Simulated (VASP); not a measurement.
Set up this calculation in VASP 6.6.1, as the native input.

- Task: relaxation of cell and atoms
- Functional: PBE
- Potentials or basis: VASP PAW PBE potentials, release 64 (La, Be)
- Cutoff: 600 eV
- k mesh: 6 × 6 × 5
- Occupations: gaussian, width 0.2 eV
- Spin: no spin polarisation
- Dipole correction: no
- Further INCAR settings: ALGO = Normal; EDIFF = 1e-07; IBRION = 2; EDIFFG = -0.08; NSW = 36; ISIF = 3

The structure of LaBe2 lies in POSCAR:

```
LaBe2
1.0
    3.7599580500      0.0000000000      0.0000000000
   -1.8799790200      3.2562191900      0.0000000000
    0.0000000000      0.0000000000      4.0873259800
La Be
1 2
Direct
    0.0000000000      0.0000000000      0.0000000000
    0.3333333300      0.6666666700      0.2773633000
    0.3333333300      0.6666666700      0.7226367000
```

The cell was generated, and may not be a known phase.

These files were run (other wordings do the same):

INCAR

```
ALGO = Normal
EDIFF = 1E-7
EDIFFG = -0.08
ENCUT = 600
GGA = PE
GGA_COMPAT = False
IBRION = 2
ISIF = 3
ISMEAR = 0
LASPH = True
LCHARG = False
LMAXMIX = 6
LREAL = False
LWAVE = False
NELM = 200
NELMIN = 4
NSW = 36
PREC = Accurate
SIGMA = 0.2
```

KPOINTS

```
k-points
0
Gamma
  6 6 5
```

Potentials or basis: VASP PAW PBE potentials, release 64 (La, Be).

Run with:

```sh
$ cat potpaw_PBE.64/La/POTCAR potpaw_PBE.64/Be/POTCAR > POTCAR
$ mpirun -np 1 vasp_std > vasp.out
```

Results of the run:

The relaxed volume is 25.45 Å³/atom, the relaxed cell is a = 4.713 Å, b = 4.713 Å, c = 3.969 Å, α = 90.00°, β = 90.00°, γ = 120.00° and the space group after relaxing (to 0.1 Å) is P-6m2 (No. 187). The energy gained by relaxing is 883.1 meV/atom, the ionic steps are 8 and the pressure after relaxing is -0.2 GPa. The largest force after relaxing is 0.008 eV/Å and the band gap on the k mesh is zero (an odd number of electrons rules out a gap without spin polarisation).

Caveat: the volume moved by over 15 % at a fixed basis, so the end points are rough; spin-orbit coupling is left out, which moves the levels of the heavy elements.

Run time: 3.5 min on 1 thread of Intel Xeon 8481C (shared host), peak memory 0.2 GiB.
